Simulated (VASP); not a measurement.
Input of a VASP 6.6.1 run:

File INCAR:

```
SYSTEM = V2O5
  ALGO = Normal
  EDIFF = 1E-6
  ENCUT = 520
  GGA = PE
  ISIF = 2
  ISMEAR = 0
  ISPIN = 2
  LASPH = .TRUE.
  LCHARG = .TRUE.
  LELF = .TRUE.
  LMAXMIX = 4
  LORBIT = 11
  LREAL = .FALSE.
  LVHAR = .TRUE.
  LWAVE = .FALSE.
  MAGMOM = 2 2 0 0 0 0 0
  NBANDS = 41
  NELM = 150
  PREC = Accurate
  SIGMA = 0.1
```

The input KPOINTS:

```
k-points
0
G
  3 3 4
  0 0 0
```

File POSCAR:

```
V2O5
1.0
    6.1658512873      0.0000000000      0.0000000000
   -3.0829256437      5.3397838508      0.0000000000
    0.0000000000      0.0000000000      3.6565627282
V O
2 5
Direct
    0.3333333333      0.6666666667      0.5000000000
    0.6666666667      0.3333333333      0.5000000000
    0.3333333333      0.6666666667      0.0000000000
    0.0000000000      0.5000000000      0.5000000000
    0.5000000000      0.5000000000      0.5000000000
    0.5000000000      0.0000000000      0.5000000000
    0.6666666667      0.3333333333      0.0000000000
```

Potentials or basis: VASP PAW PBE potentials, release 64 (V_sv, O).

Command:

```sh
$ cat potpaw_PBE.64/V_sv/POTCAR potpaw_PBE.64/O/POTCAR > POTCAR
$ mpirun -np 1 vasp_std > vasp.out
```

(1) Predict the band gap on the k mesh.

(2) Predict the pressure.

(3) Predict the net moment.

Results:

(1) 0.15 eV (least direct gap 0.68 eV).

(2) 0.6 GPa.

(3) 0.00 μB per cell.

Caveat: the k points lie up to 0.43 Å⁻¹ apart; the moments typed at the start vanished in this run; semilocal functionals underestimate gaps, and a narrow one can read as zero.

The PBE single point behind this (7 atoms in its input) took 2.7 min (wall time) on one MPI rank of virtual AMD Turin. The host was shared, so the time is rough.
